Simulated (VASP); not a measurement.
RbCl:

```xyz
2
Lattice="0.0000 3.2740 3.2740 3.2740 0.0000 3.2740 3.2740 3.2740 0.0000" Properties=species:S:1:pos:R:3 pbc="T T T"
Rb    0.0000    0.0000    0.0000
Cl    3.2740    3.2740    3.2740
```

Program: VASP 6.6.1. Alike in all runs: task single point; cell as given; cutoff (eV) 500.

**Question.** Order these runs on this cell by their band gap on the k mesh, lowest first.
A. level revPBE+D4; potentials or basis VASP PAW PBE potentials, release 64 (Rb_sv, Cl); spin collinear, ferromagnetic start; k mesh 4 × 4 × 4; smearing gaussian 0.02 eV
B. level PBE; potentials or basis VASP PAW PBE potentials, release 64 (Rb_sv, Cl); spin off; k mesh 7 × 7 × 7; smearing gaussian 0.1 eV
C. level LDA; potentials or basis VASP PAW LDA potentials, release 64 (Rb_sv, Cl); spin off; k mesh 7 × 7 × 7; smearing fermi-dirac 0.05 eV
D. level PBEsol; potentials or basis VASP PAW PBE potentials, release 64 (Rb_sv, Cl); spin collinear, ferromagnetic start; k mesh 7 × 7 × 7; smearing methfessel-paxton 0.15 eV

**Answer.** C (4.60 eV), D (4.89 eV), B (5.05 eV), A (5.36 eV).

A k mesh can miss the band edges, odd and even meshes differently.

Wall times with 2 atoms in the input: LDA single point, 26 s; PBE single point, 59 s; revPBE+D4 single point, 76 s; PBEsol single point, 2.2 min. They ran on one MPI rank of AMD EPYC 7R13 or Intel Xeon 8259CL. The times give a sense of scale, and aren't a controlled comparison. The hosts were shared with other jobs, which can slow a run.
